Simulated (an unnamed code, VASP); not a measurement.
**Ag in VASP and in the unnamed code**

File POSCAR:

```
Ag
1.0
   -1.6103805100      1.6535326600      1.6181576800
    1.6593070500     -1.6605473000      1.6740988600
    1.6393304800      1.6894972700     -1.6251723200
Ag
1
Direct
    0.0000000000      0.0000000000      0.0000000000
```

File INCAR.step1:

```
SYSTEM = Ag
  ALGO = Normal
  EDIFF = 1E-4
  ENCUT = 520
  GGA = PE
  GGA_COMPAT = .False.
  ISMEAR = -1
  KPAR = 4
  LASPH = .True.
  LCHARG = .False.
  LMAXMIX = 4
  LNONCOLLINEAR = .True.
  LREAL = .False.
  LSORBIT = .True.
  LWAVE = .True.
  MAGMOM = 0 0 0
  NBANDS = 22
  NELM = 150
  PREC = Accurate
  SIGMA = 0.05
```

Contents of INCAR.step2:

```
SYSTEM = Ag
  ALGO = Normal
  EDIFF = 1E-6
  ENCUT = 520
  GGA_COMPAT = .False.
  ISIF = 2
  ISMEAR = -1
  ISTART = 1
  KPAR = 4
  LASPH = .True.
  LCHARG = .False.
  LMAXMIX = 4
  LMIXTAU = .True.
  LNONCOLLINEAR = .True.
  LORBIT = 11
  LORBMOM = .True.
  LREAL = .False.
  LSORBIT = .True.
  LWAVE = .False.
  MAGMOM = 0 0 0
  METAGGA = R2SCAN
  NBANDS = 22
  NELM = 150
  PREC = Accurate
  SIGMA = 0.05
```

File KPOINTS:

```
k-points
0
Gamma
  11 11 11
  0 0 0
```

The input input.yaml:

```yaml
crystal:
  lattice:
    - [-1.61038051, 1.65353266, 1.61815768]
    - [1.65930705, -1.6605473, 1.67409886]
    - [1.63933048, 1.68949727, -1.62517232]
  atoms:
    - { symbol: Ag, position: [0.0, 0.0, 0.0] }
hamiltonian:
  xc: r2scan
  pseudopotentials: { kind: paw_fr }
magnetization:
  noncollinear: true
  spin_orbit: true
kpoints:
  mp_grid: { grid: [11, 11, 11] }
  band_path:
    path:
      - [[-0.5, 0.0, 0.0], [0.0, 0.0, 0.0], [0.0, 0.0, 0.5]]
      - [[-0.5, 0.0, 0.5], [0.0, 0.0, 0.0], [0.0, 0.5, -0.5]]
      - [[-0.5, 0.5, -0.5], [0.0, 0.0, 0.0], [0.0, 0.5, 0.0]]
      - [[-0.5, 0.5, 0.0], [0.0, 0.0, 0.0]]
    npoints: 14
scf:
  occupations: { method: fermi_dirac, width: 0.05 }
  n_extra_bands: 6
output:
  forces: true
  stress: true
  eigenvalues: true
  fatbands: false
```

Alike in both runs: functional r2SCAN; k mesh 11 × 11 × 11; occupations fermi-dirac, width 0.05 eV; non-collinear spin, spin-orbit coupling.

|  | VASP | unnamed code |
| --- | --- | --- |
| version | VASP 6.6.1 | unnamed code |
| potentials or method | VASP PAW PBE potentials, release 64 (Ag) | unnamed-code PAW |
| plane-wave cutoff (eV) | 520 | 500 |
| valence electrons in the cell | 11 | 19 |
| task | single point | band structure |

```csv
,VASP,unnamed code,unnamed code less VASP
pressure (GPa),-3.6,-3.7,-0.10
"traceless stress, the component that is largest in VASP (GPa)",-1.40,-1.38,+0.025
```

VASP's potentials were made for PBE, not for r2SCAN. The functional is the same, so the differences come from potentials, cutoffs and numerics. VASP's potentials hold 11 valence electrons a cell and the unnamed code's 19, so a difference there can come from the potentials and not from the codes.

Cost of the runs:

- unnamed code: 105 s of wall time on 2 threads of an Arm Neoverse V1, started by `dft run input.yaml --threads 2 --pin off --max-ram 5632MiB --backend cpu --events-out ev --progress --plain --runs-dir out`.

Each time is that of a single run on a host shared with other jobs, which can slow it. A run may also have computed things that aren't shown. The unnamed code was a development build. These times show the scale of the cost.
